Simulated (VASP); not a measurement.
Set up this calculation in VASP 6.6.1, as the native input.

```
Task                   : relaxation of cell and atoms
Functional             : PBE
Potentials or basis    : VASP PAW PBE potentials, release 64 (Pt)
Cutoff                 : 500 eV
k mesh                 : 7 × 7 × 7
Occupations            : gaussian, width 0.1 eV
Spin                   : no spin polarisation
Dipole correction      : no
Further INCAR settings : ALGO = Normal; EDIFF = 1e-07; IBRION = 2; EDIFFG = -0.02; NSW = 80; ISIF = 3
```

The structure of Pt lies in POSCAR:

```
Pt
1.0
    0.0000000000      2.8862835408      2.8862835408
    2.8862835408      0.0000000000      2.8862835408
    2.8862835408      2.8862835408      0.0000000000
Pt
2
Direct
    0.0000000000      0.0000000000      0.0000000000
    0.2500000000      0.2500000000      0.2500000000
```

This isn't the form of Pt at room conditions, which is fcc.

These files were run (other wordings do the same):

INCAR

```
ALGO = Normal ; EDIFF = 1E-7
EDIFFG = -0.02 ; ENCUT = 500
GGA = PE ; GGA_COMPAT = F
IBRION = 2 ; ISIF = 3
ISMEAR = 0 ; LASPH = T
LCHARG = F ; LREAL = F
LWAVE = F ; NELM = 120
NELMIN = 4 ; NSW = 80
PREC = Accurate ; SIGMA = 0.1
```

KPOINTS

```
k-points
0
Gamma
  7 7 7
```

Potentials or basis: VASP PAW PBE potentials, release 64 (Pt).

The run is started by

```console
$ cat potpaw_PBE.64/Pt/POTCAR > POTCAR
$ mpirun -np 1 vasp_std > vasp.out
```

Results of the run:

The relaxed volume is 23.96 Å³/atom. The relaxed cell is a = 4.077 Å, b = 4.077 Å, c = 4.077 Å, α = 60.00°, β = 60.00°, γ = 60.00° and the space group after relaxing (to 0.1 Å) is Fd-3m (No. 227). The energy gained by relaxing is 0.1 meV/atom. The ionic steps are 3. The pressure after relaxing is 0.0 GPa. The band gap on the k mesh is zero (bands 10 and 11 overlap by 0.56 eV).

Caveat: spin-orbit coupling is left out, which moves the levels of the heavy elements.

It took 38 s on 1 thread of Intel Xeon 8481C (shared host), peak memory 0.17 GiB.
